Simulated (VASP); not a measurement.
Here is a VASP 6.6.1 calculation.

Contents of INCAR:

```
SYSTEM = CsNdBr4
  PREC = Accurate
  ENCUT = 500
  EDIFF = 1E-6
  ISMEAR = 0
  SIGMA = 0.1
  LREAL = .False.
  LASPH = .True.
  NELM = 200
  ALGO = Normal
  ISIF = 2
  LWAVE = .False.
  LCHARG = .True.
  GGA = PE
  LELF = .True.
  LVHAR = .True.
  NBANDS = 33
  GGA_COMPAT = .False.
  LMAXMIX = 6
```

The input KPOINTS:

```
Automatic mesh
0
Gamma
  4 4 2
  0 0 0
```

POSCAR

```
CsNdBr4
1.0
    4.8817915600      0.0000000000      0.0000000000
    0.0000000000      4.8817915600      0.0000000000
    0.0000000000      0.0000000000      8.1800073500
Cs Nd Br
1 1 4
Direct
    0.5000000000      0.5000000000      0.5000000000
    0.0000000000      0.0000000000      0.0000000000
    0.0000000000      0.0000000000      0.5993260100
    0.5000000000      0.5000000000      0.0993470000
    0.5000000000      0.5000000000      0.9006530000
    0.0000000000      0.0000000000      0.4006739900
```

Potentials or basis: VASP PAW PBE potentials, release 64 (Cs_sv, Nd_3, Br), 4f in core.

Command:

```sh
$ cat potpaw_PBE.64/Cs_sv/POTCAR potpaw_PBE.64/Nd_3/POTCAR potpaw_PBE.64/Br/POTCAR > POTCAR
$ mpirun -np 1 vasp_std > vasp.out
```

(1) What does it give for the band gap on the k mesh?

(2) Predict the pressure.

(3) Estimate the largest force.

Results:

(1) zero (bands 24 and 25 overlap by 1.24 eV).

(2) 49.7 GPa.

(3) 55.900 eV/Å.

Caveat: the k points lie up to 0.38 Å⁻¹ apart, too coarse for converged energies and pressures of a metal; atoms lie so close that the PAW spheres overlap strongly, which falsifies energies and pressures; spin-orbit coupling is left out, which moves the levels of the heavy elements; the 4f electrons are frozen in the core, so they carry no moment and show no levels; the run has no spin polarisation; forces of over 1 eV/Å act on the atoms, so gaps and moduli don't describe the material at rest.

Cost: the PBE single point behind this (6 atoms in its input) took 37 s of wall time on one MPI rank of Intel Xeon 6975P-C (Granite Rapids). The host was shared with other jobs.
